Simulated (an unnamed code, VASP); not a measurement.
**Two plane-wave programs on Ga2Sb2CO**

```
CELL_PARAMETERS angstrom
4.33438 0.00000 0.00000
-2.16719 3.75368 0.00000
0.00000 0.00000 23.61974
ATOMIC_POSITIONS crystal
Sb 0.00000 0.00000 0.16935
Sb 0.33333 0.66667 0.32597
Ga 0.33333 0.66667 0.20681
Ga 0.66667 0.33333 0.35859
O 0.88889 0.77778 0.48983
C 0.88889 0.77778 0.53852
```

Alike in both runs: task single point; functional PBE; dispersion D3(BJ); k mesh 6 × 6 × 1; occupations gaussian, width 0.1 eV; no spin polarisation.

|  | VASP | unnamed code |
| --- | --- | --- |
| version | VASP 6.6.1 | unnamed code |
| potentials or method | VASP PAW PBE potentials, release 64 (Sb_d_GW, Ga_d, O, C) | scalar-relativistic, plane waves, PAW |
| plane-wave cutoff (eV) | 520 | 420 |
| valence electrons in the cell | 66 | 66 |

|  | VASP | unnamed code | unnamed code less VASP |
| --- | --- | --- | --- |
| gap on the k mesh at the Fermi level (eV) | 0.03 | 0.03 | +0.001 |
| least direct gap on the mesh (eV) | 0.14 | 0.15 | +0.004 |
| rms of the force components (eV/Å) | 0.225 | 0.494 | +0.2686 |

One of these differences is far larger than is usual between the two programs; its cause wasn't traced.

Spin-orbit coupling is off throughout. Noted on VASP's run: the standard files for N, O and F lose accuracy on very short bonds.

Run times:

- unnamed code: 23 s of wall time on 1 thread of an Arm Neoverse V1, started by `dft run input.yaml --threads 1 --pin off --max-ram 3072MiB --backend cpu --events-out ev --progress --plain --runs-dir out`.

Each time is that of a single run on a shared host, so it is rough. A run may also have computed things that aren't shown. The unnamed code was a development build.
